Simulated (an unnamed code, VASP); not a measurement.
# Two plane-wave programs on Hg

```
CELL_PARAMETERS angstrom
-2.92975 2.92975 1.57255
2.92975 -2.92975 1.57255
2.92975 2.92975 -1.57255
ATOMIC_POSITIONS crystal
Hg 0.75000 0.25000 0.50000
Hg 0.00000 0.00000 0.00000
```

Alike in both runs: task single point; functional LDA; k mesh 12 × 12 × 12; occupations gaussian, width 0.05 eV; no spin polarisation.

|  | VASP | unnamed code |
| --- | --- | --- |
| version | VASP 6.6.1 | unnamed code |
| potentials or method | VASP PAW LDA potentials, release 64 (Hg) | scalar-relativistic, plane waves, PAW |
| plane-wave cutoff (eV) | 520 | 420 |
| valence electrons in the cell | 24 | 40 |

```tsv
	VASP	unnamed code	unnamed code less VASP
gap on the k mesh at the Fermi level (eV)	none	none	-
pressure (GPa)	-4.4	-4.7	-0.27
traceless stress, the component that is largest in VASP (GPa)	-0.33	-0.33	+0.002
```

LDA's correlation is that of Perdew and Zunger in VASP and of Perdew and Wang (1992) in the unnamed code. A gap of «none» marks a metal or a gap that the smearing closes. VASP's potentials hold 24 valence electrons a cell and the unnamed code's 40, so a difference there can come from the potentials and not from the codes.

Spin-orbit coupling is off throughout.

Cost of the runs:

|  | VASP | unnamed code |
| --- | --- | --- |
| wall time | not given | 21 s |
| run on | 1 core | 1 thread |
| processor | Intel Xeon Platinum 8259CL (Skylake/Cascade Lake) | Arm Neoverse V1 |
| launch command | `mpirun -np 1 vasp_std > vasp.out` | `dft run input.yaml --threads 1 --pin off --max-ram 2560MiB --backend cpu --events-out ev --progress --plain --runs-dir out` |

Each run was timed once on a shared host, so it is rough. A time includes anything else that the run computed. The unnamed code was a development build.
